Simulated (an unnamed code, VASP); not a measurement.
TiCdC6N6 in VASP and in the unnamed code

```
Ti Cd C N
1.0
     0.00000    5.64778    5.64778
     5.64778    0.00000    5.64778
     5.64778    5.64778    0.00000
Ti Cd C N
1 1 6 6
Cartesian
  5.6478 5.6478 5.6478
  0.0000 0.0000 0.0000
  2.4355 5.6478 5.6478
  5.6478 2.4355 5.6478
  5.6478 5.6478 2.4355
  8.8600 5.6478 5.6478
  5.6478 8.8600 5.6478
  5.6478 5.6478 8.8600
  3.6102 5.6478 5.6478
  5.6478 3.6102 5.6478
  5.6478 5.6478 3.6102
  7.6853 5.6478 5.6478
  5.6478 7.6853 5.6478
  5.6478 5.6478 7.6853
```

Alike in both runs: functional PBE; k mesh 4 × 4 × 4; occupations gaussian, width 0.02 eV; no spin polarisation.

The unnamed code relaxed the structure, and its values are those at the end. VASP's run is a single point on that final structure, the one shown.

|  | VASP | unnamed code |
| --- | --- | --- |
| version | VASP 6.6.1 | unnamed code |
| potentials or method | VASP PAW PBE potentials, release 64 (Ti_sv, Cd, C, N) | scalar-relativistic, plane waves, PAW |
| plane-wave cutoff (eV) | 520 | 420 |
| valence electrons in the cell | 78 | 86 |

The unnamed code gave:

- gap on the k mesh at the Fermi level (eV): 1.46
- least direct gap on the mesh (eV): 1.53
- pressure (GPa): 0.0
- rms of the force components (eV/Å): 0.000

Question: Estimate VASP's values.

Answer: gap on the k mesh at the Fermi level (eV): 1.44; least direct gap on the mesh (eV): 1.51; pressure (GPa): 0.4; rms of the force components (eV/Å): 0.191.

One of these differences is far larger than is usual between the two programs; its cause wasn't traced. The functional is the same, so the differences come from potentials, cutoffs and numerics. VASP's potentials hold 78 valence electrons a cell and the unnamed code's 86, so a difference there can come from the potentials and not from the codes. The unnamed code's warnings: xc potential rough in thin density.

Noted on VASP's run: the standard files for N, O and F lose accuracy on very short bonds.

Time and hardware:

|  | VASP | unnamed code |
| --- | --- | --- |
| wall time | not given | 24 s |
| run on | 1 core | 1 thread |
| processor | Intel Xeon 8259CL | Intel Xeon 6975P-C (Granite Rapids) |
| launch command | `mpirun -np 1 vasp_std > vasp.out` | `dft run input.yaml --threads 1 --pin off --max-ram 2560MiB --backend cpu --events-out ev --progress --plain --runs-dir out` |

Each time is that of a single run on a shared host, so it is rough. The unnamed code's time covers its whole relaxation, of 4 steps. The unnamed code was a development build.
